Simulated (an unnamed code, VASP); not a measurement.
# Two plane-wave programs on CdS

```
CELL_PARAMETERS angstrom
0.01091 2.91000 2.91000
2.92091 0.00000 2.92091
2.91000 2.91000 0.01091
ATOMIC_POSITIONS crystal
Cd 0.00000 0.00000 0.00000
S 0.75000 0.75000 0.75000
```

Change from the starting cell: strain +0.0075 x Voigt [0, 0, 0, 0, 1, 0], atoms carried along.

Alike in both runs: task single point; functional r2SCAN; k mesh 8 × 8 × 8; occupations gaussian, width 0.05 eV; no spin polarisation.

```csv
,VASP,unnamed code
version,VASP 6.6.1,unnamed code
potentials or method,"VASP PAW PBE potentials, release 64 (Cd, S)","scalar-relativistic, plane waves, PAW"
plane-wave cutoff (eV),520,500
valence electrons in the cell,18,26
```

VASP gave:

```
gap on the k mesh at the Fermi level (eV)                     : 1.60
least direct gap on the mesh (eV)                             : 1.60
pressure (GPa)                                                : 2.3
traceless stress, the component that is largest in VASP (GPa) : -0.44
rms of the force components (eV/Å)                            : 0.033
```

Estimate the unnamed code's values.

gap on the k mesh at the Fermi level (eV): 1.60; least direct gap on the mesh (eV): 1.60; pressure (GPa): 1.9; traceless stress, the component that is largest in VASP (GPa): -0.43; rms of the force components (eV/Å): 0.032.

VASP's potentials were made for PBE, not for r2SCAN. Atom by atom the forces differ by 0.001 eV/Å (rms over components). VASP's potentials hold 18 valence electrons a cell and the unnamed code's 26, so a difference there can come from the potentials and not from the codes.

Run times:

|  | VASP | unnamed code |
| --- | --- | --- |
| wall time | not given | 24 s |
| run on | 1 core | 1 thread |
| processor | Intel Xeon 8259CL | Arm Neoverse V1 |
| launch command | `mpirun -np 1 vasp_std > vasp.out` | `dft run input.yaml --threads 1 --pin off --max-ram 2560MiB --backend cpu --events-out ev --progress --plain --runs-dir out` |

Each time is that of a single run on a shared host, so it is rough. A time includes anything else that the run computed. The unnamed code was a development build.
